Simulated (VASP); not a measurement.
A run of VASP 6.6.1:

INCAR

```
PREC     = Accurate       # precision mode
ENCUT    = 520            # plane-wave cutoff, eV
EDIFF    = 1E-6           # SCF threshold, eV
ISMEAR   = 0              # smearing method
SIGMA    = 0.1            # smearing width, eV
LREAL    = F              # projectors in reciprocal space
LASPH    = T              # aspherical terms in the spheres
NELM     = 100            # most SCF steps
ALGO     = Normal         # electronic algorithm
ISIF     = 2              # what is computed and relaxed
LWAVE    = F              # write WAVECAR
LCHARG   = F              # write CHGCAR
LDIPOL   = T            
IDIPOL   = 3            
DIPOL    = 0.5 0.5 0.500
GGA      = PE             # functional
IVDW     = 12             # dispersion correction
NBANDS   = 18             # bands
```

Contents of KPOINTS:

```
Automatic mesh
0
Gamma
  15 15 1
```

Contents of POSCAR:

```
TaTeS
1.0
    3.7412127234      0.0000000000      0.0000000000
   -1.8706063617      3.2399852595      0.0000000000
    0.0000000000      0.0000000000     32.0000000000
Ta S Te
1 1 1
Direct
    0.0000000000      0.0000000000      0.5058103451
    0.3333333333      0.6666666667      0.5460759011
    0.6666666667      0.3333333333      0.4481137538
```

Potentials or basis: VASP PAW PBE potentials, release 64 (Ta_pv, S, Te).

The run is started by

```bash
$ cat potpaw_PBE.64/Ta_pv/POTCAR potpaw_PBE.64/S/POTCAR potpaw_PBE.64/Te/POTCAR > POTCAR
$ mpirun -np 1 vasp_std > vasp.out
```

Hardware: 1 thread of AMD EPYC 7R43 64-Core Processor (Zen 3), with other jobs on the host.

Q: Estimate the wall time of this run.

A: Run time: 6.3 min on 1 thread of AMD EPYC 7R43 64-Core Processor (Zen 3) (shared host), peak memory 0.56 GiB. Counts: scf iterations 22, k points 27.
